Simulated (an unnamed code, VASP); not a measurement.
## Two plane-wave programs on AlO2

```
Al O
1.0
     9.44000    0.00000    0.00000
     0.00000    2.84000    0.00000
     0.00000    0.00000    4.42000
Al O
4 8
Direct
  0.14279 0.25000 0.91444
  0.85721 0.75000 0.08556
  0.35721 0.75000 0.41444
  0.64279 0.25000 0.58556
  0.80409 0.25000 0.33954
  0.19591 0.75000 0.66046
  0.69591 0.75000 0.83954
  0.30409 0.25000 0.16046
  0.93989 0.25000 0.83421
  0.06011 0.75000 0.16579
  0.56011 0.75000 0.33421
  0.43989 0.25000 0.66579
```

Alike in both runs: functional PBE; k mesh 4 × 12 × 8; occupations fermi-dirac, width 0.05 eV; no spin polarisation.

The unnamed code relaxed the structure, and its values are those at the end. VASP's run is a single point on that final structure, the one shown.

|  | VASP | unnamed code |
| --- | --- | --- |
| version | VASP 6.6.1 | unnamed code |
| potentials or method | VASP PAW PBE potentials, release 64 (Al, O) | plane-wave PAW, scalar-relativistic |
| plane-wave cutoff (eV) | 520 | 420 |
| valence electrons in the cell | 60 | 60 |

VASP gave:

- pressure (GPa): -2.6
- rms of the force components (eV/Å): 0.004

Question: What did the unnamed code give for the same quantities?

Answer: Pressure (GPa): -2.4; rms of the force components (eV/Å): 0.001.

With one functional, cell and mesh, what is left measures potentials, basis and numerics. The unnamed code's warnings: stress scf threshold loose.

Run times:

- unnamed code: 95 s of wall time on 1 thread of an Intel Xeon Platinum 8488C (Sapphire Rapids), started by `dft run input.yaml --threads 1 --pin off --max-ram 3072MiB --backend cpu --events-out ev --progress --plain --runs-dir out`.

Each run was timed once on a host shared with other jobs, which can slow it. The unnamed code's time covers its whole relaxation, of 6 steps. The unnamed code was a development build.
